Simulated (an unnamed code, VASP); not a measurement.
**Ti in VASP and in the unnamed code**

Contents of INCAR:

```
SYSTEM = Ti
PREC = Accurate
ENCUT = 400
EDIFF = 1E-6
ISMEAR = 1
SIGMA = 0.1
LREAL = .False.
LASPH = .True.
NELM = 120
ALGO = Normal
ISIF = 2
LWAVE = .False.
LCHARG = .False.
LDIPOL = .True.
IDIPOL = 3
DIPOL = 0.5 0.5 0.424
GGA = PS
NBANDS = 64
GGA_COMPAT = .False.
NELMDL = -8
```

Contents of KPOINTS:

```
Automatic mesh
0
Gamma
  9 9 1
  0 0 0
```

The input POSCAR:

```
Ti
1.0
    4.9177535854      0.0000000000      0.0000000000
   -2.4588767927      4.2588995345      0.0000000000
    0.0000000000      0.0000000000     21.7974904611
Ti
9
Direct
    0.3333333333      0.3333333333      0.3211378857
    0.0000000000      0.6666666667      0.3211378857
    0.6666666667      0.0000000000      0.3211378857
    0.6666666667      0.6724647886      0.4206098917
    0.3391314553      1.0000000000      0.4206098917
    0.9942018780      0.3275352114      0.4206098917
    0.3333333333      0.3333333333      0.5293566185
    0.0000000000      0.6666666667      0.5293566185
    0.6666666667      0.0000000000      0.5338280308
```

Input for the unnamed code:

```yaml
crystal:
  lattice:
    - [4.9177535854, 0.0, 0.0]
    - [-2.4588767927, 4.2588995345, 0.0]
    - [0.0, 0.0, 21.7974904611]
  atoms:
    - { symbol: Ti, position: [0.3333333333, 0.3333333333, 0.3211378857] }
    - { symbol: Ti, position: [0.0, 0.6666666667, 0.3211378857] }
    - { symbol: Ti, position: [0.6666666667, 0.0, 0.3211378857] }
    - { symbol: Ti, position: [0.6666666667, 0.6724647886, 0.4206098917] }
    - { symbol: Ti, position: [0.3391314553, 1.0, 0.4206098917] }
    - { symbol: Ti, position: [0.994201878, 0.3275352114, 0.4206098917] }
    - { symbol: Ti, position: [0.3333333333, 0.3333333333, 0.5293566185] }
    - { symbol: Ti, position: [0.0, 0.6666666667, 0.5293566185] }
    - { symbol: Ti, position: [0.6666666667, 0.0, 0.5338280308] }
basis:
  ecutwfc: 420
kpoints:
  mp_grid: { grid: [9, 9, 1] }
hamiltonian:
  xc: pbesol
scf:
  occupations: { method: methfessel_paxton, width: 0.1 }
  n_extra_bands: 9
  max_iter: 160
output:
  forces: true
  eigenvalues: true
  write_density: true
  write_potential: true
  elf: true
  volumetric_format: npy
efield:
  axis: 3
  dipole_correction: true
```

Alike in both runs: task single point; functional PBEsol; k mesh 9 × 9 × 1; occupations methfessel-paxton of order 1, width 0.1 eV; no spin polarisation.

|  | VASP | unnamed code |
| --- | --- | --- |
| version | VASP 6.6.1 | unnamed code |
| potentials or method | VASP PAW PBE potentials, release 64 (Ti_sv) | scalar-relativistic, plane waves, PAW |
| plane-wave cutoff (eV) | 400 | 420 |
| valence electrons in the cell | 108 | 108 |

|  | VASP | unnamed code | unnamed code less VASP |
| --- | --- | --- | --- |
| gap on the k mesh at the Fermi level (eV) | none | none | - |
| rms of the force components (eV/Å) | 0.247 | 0.242 | -0.0054 |

VASP's potentials were made for PBE, not for PBEsol. Atom by atom the forces differ by 0.006 eV/Å (rms over components). A gap of «none» marks a metal or a gap that the smearing closes. The functional is the same, so the differences come from potentials, cutoffs and numerics. The unnamed code's warnings: xc potential rough in thin density.

Run times:

- unnamed code: 13 s of wall time on 4 threads of an Intel Xeon Platinum 8259CL (Skylake/Cascade Lake), started by `dft run input.yaml --threads 4 --pin off --max-ram 10240MiB --backend cpu --events-out ev --progress --plain --runs-dir out`.

Each run was timed once on a host shared with other jobs, which can slow it. A run may also have computed things that aren't shown. The unnamed code was a development build.
